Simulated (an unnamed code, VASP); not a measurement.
## One calculation of Pt, two programs

The input INCAR:

```
PREC = Accurate ; ENCUT = 600
EDIFF = 1E-7 ; ISMEAR = -1
SIGMA = 0.05 ; LREAL = False
LASPH = True ; NELM = 150
ALGO = Normal ; ISIF = 3
LWAVE = False ; LCHARG = False
ISPIN = 2 ; MAGMOM = 1
LORBIT = 11 ; LMAXMIX = 4
GGA = RE ; IBRION = 2
NSW = 80 ; EDIFFG = -0.01
```

Contents of KPOINTS:

```
regular mesh
0
Gamma
  14 14 14
```

File POSCAR:

```
Pt
1.0
    0.0000000000      1.9615500000      1.9615500000
    1.9615500000      0.0000000000      1.9615500000
    1.9615500000      1.9615500000      0.0000000000
Pt
1
Direct
    0.0000000000      0.0000000000      0.0000000000
```

Input for the unnamed code:

```yaml
crystal:
  lattice:
    - [0.0, 1.96155, 1.96155]
    - [1.96155, 0.0, 1.96155]
    - [1.96155, 1.96155, 0.0]
  atoms:
    - { symbol: Pt, position: [0.0, 0.0, 0.0], spin: 1.0 }
hamiltonian:
  xc: revpbe
  pseudopotentials:
    kind: paw
    paw:
      Pt: "pseudopotentials/Pt.paw"
basis:
  ecutwfc: 420
  fft_grid_basis: typed
kpoints:
  mp_grid: { grid: [14, 14, 14], shift: [0, 0, 0] }
magnetization:
  spin_polarized: true
scf:
  occupations: { method: fermi_dirac, width: 0.05 }
relax:
  max_steps: 60
  f_tol: 0.01
  cell: {}
```

Alike in both runs: task relaxation of cell and atoms; functional revPBE; k mesh 14 × 14 × 14; occupations fermi-dirac, width 0.05 eV; collinear spin.

|  | VASP | unnamed code |
| --- | --- | --- |
| version | VASP 6.6.1 | unnamed code |
| potentials or method | VASP PAW PBE potentials, release 64 (Pt) | plane waves (420 eV) with PAW, scalar-relativistic |
| plane-wave cutoff (eV) | 600 | 420 |
| valence electrons in the cell | 10 | 18 |

VASP gave:

| Property | Result |
| --- | --- |
| net moment per atom (μB) | 0.00 |
| relaxed volume (Å³/atom) | 15.80 |
| relaxed length of the cell vector where the two differ most in proportion (Å) | 2.817 |

**Question.** What did the unnamed code give for the same quantities?

**Answer.** net moment per atom (μB): 0.00; relaxed volume (Å³/atom): 15.83; relaxed length of the cell vector where the two differ most in proportion (Å): 2.818.

VASP's potentials were made for PBE, not for revPBE. VASP's potentials hold 10 valence electrons a cell and the unnamed code's 18, so a difference there can come from the potentials and not from the codes. The unnamed code's warnings: seeded moment not kept.

Neither program's run includes spin-orbit coupling.
